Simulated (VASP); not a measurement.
Input of a VASP 6.6.1 run:

Contents of INCAR:

```
SYSTEM = Si15H2C16
  PREC = Accurate
  ENCUT = 520
  EDIFF = 1E-6
  ISMEAR = 0
  SIGMA = 0.01
  LREAL = Auto
  LASPH = .TRUE.
  NELM = 120
  ALGO = Normal
  ISIF = 2
  LWAVE = .FALSE.
  LCHARG = .FALSE.
  GGA = PE
  NELECT = 128.0
  NBANDS = 85
  GGA_COMPAT = .FALSE.
```

Contents of KPOINTS:

```
Automatic mesh
0
Gamma
  1 1 1
  0.25 0.25 0.25
```

POSCAR

```
Si15H2C16
1.0
    6.1879230315      0.0000000592      0.0000000000
   -3.0939615615      5.3588985092      0.0000000000
    0.0000000000      0.0000000000     10.1287833600
Si C H
15 16 2
Direct
    0.3341797329      0.1663560385      0.9367822890
   -0.0009436644     -0.0052398319      0.6864808026
    0.0014080616      0.0098757313      0.1895381356
    0.3338423144      0.6638299046      0.9375218825
    0.1625499577      0.8322429161      0.4382004402
   -0.0004241050      0.4998495879      0.6861830555
    0.0009418883      0.4958633857      0.1903439613
    0.8356109355      0.1661818878      0.9379745652
    0.6597425631      0.3399422925      0.4386651895
    0.4994433222     -0.0018094254      0.6854922932
    0.4982663354      0.0008125012      0.1898172818
    0.8342420160      0.6650594639      0.9364283867
    0.6617863841      0.8259895551      0.4387485252
    0.5009730969      0.4995798321      0.6798844917
    0.4872286744      0.4954333142      0.1905890010
    0.3348496315      0.1651072252      0.7496784998
    0.1611877427      0.3342936494      0.2411939021
   -0.0049093416     -0.0103770646      0.5030533105
   -0.0007657778     -0.0031882484     -0.0008236606
    0.3347329051      0.6643650509      0.7499711068
    0.1626716064      0.8348689110      0.2498965968
   -0.0075495010      0.5046623145      0.5024980341
   -0.0009779209      0.5014595291     -0.0001589787
    0.8344031310      0.1639338195      0.7500104893
    0.6633478207      0.3357467020      0.2498078612
    0.4991517067      0.0004670786      0.5000837528
    0.4999185150     -0.0005816964      0.0008787916
    0.8333201166      0.6631497364      0.7519664003
    0.6635047501      0.8344266931      0.2486142132
    0.5084582947      0.5072210098      0.5017463402
    0.5028354455      0.5001449148     -0.0002907579
    0.1291645938      0.1873114032      0.4724686369
    0.1057220984      0.4269784831      0.4647163006
```

Potentials or basis: VASP PAW PBE potentials, release 64 (Si, C, H).

Launch:

```sh
$ cat potpaw_PBE.64/Si/POTCAR potpaw_PBE.64/C/POTCAR potpaw_PBE.64/H/POTCAR > POTCAR
$ mpirun -np 1 vasp_std > vasp.out
```

(1) What does it give for the largest force?

## Answers

(1) 0.329 eV/Å.

Caveat: the k points lie up to 0.59 Å⁻¹ apart; the cell carries a net charge on a neutralising background, which shifts energy and pressure.

The PBE single point behind this (33 atoms in its input) took 7.1 min of wall time on one MPI rank of Intel Xeon 8481C. The host was shared, so the time is rough.
